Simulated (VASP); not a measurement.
Input of a VASP 6.6.1 run:

INCAR

```
SYSTEM = Mo
PREC = Accurate ; ENCUT = 600
EDIFF = 1E-8 ; ISMEAR = -1
SIGMA = 0.05 ; LREAL = .False.
LASPH = .True. ; NELM = 100
ALGO = Normal ; ISIF = 3
LWAVE = .False. ; LCHARG = .False.
GGA = PS ; NBANDS = 13
IBRION = 6 ; NFREE = 2
POTIM = 0.015 ; NSW = 1
```

The input KPOINTS:

```
regular mesh
0
Gamma
  10 10 10
  0 0 0
```

The input POSCAR:

```
Mo
1.0
   -1.5838089719      1.5838089719      1.5838089719
    1.5838089719     -1.5838089719      1.5838089719
    1.5838089719      1.5838089719     -1.5838089719
Mo
1
Direct
    0.0000000000      0.0000000000      0.0000000000
```

Potentials or basis: VASP PAW PBE potentials, release 64 (Mo_sv).

Launch:

```console
$ cat potpaw_PBE.64/Mo_sv/POTCAR > POTCAR
$ mpirun -np 1 vasp_std > vasp.out
```

**Question.** What does it give for the elastic constants C11, C12, C44?

**Answer.** 382, 163, 72 GPa.

**Question.** Predict the Voigt bulk modulus.

**Answer.** 236 GPa.

Elastic tensor in Voigt notation (GPa, in the Cartesian axes of the cell as first typed):
```
382 163 163   0   0   0
163 382 163   0   0   0
163 163 382   0   0   0
  0   0   0  72   0   0
  0   0   0   0  72   0
  0   0   0   0   0  72
```

Pressure term: the cell is under a tension of 9.3 GPa (a pressure of −9.3 GPa), the mean of the first three numbers on OUTCAR's first "in kB" line. With IBRION = 6, VASP's tables follow a convention in which the nine constants of the upper-left block (C11, C12, …, C33) lack the cell's pressure, while stability, moduli and sound speeds follow from the slopes of stress against strain, which include it. So 9.3 GPa was taken from those nine, and the others, such as C44, are unchanged. That makes C11 382 GPa in place of 392, and the Voigt bulk modulus 236 GPa in place of 245.

Caveat: the cell is under stress, which shifts elastic constants; the PAW data sets were made with another functional, which shifts forces and pressure a little.

Timing: the PBEsol elastic-constant run behind this took 12 min of wall time on one MPI rank of Intel Xeon 8259CL. The host was shared, so the time is rough.
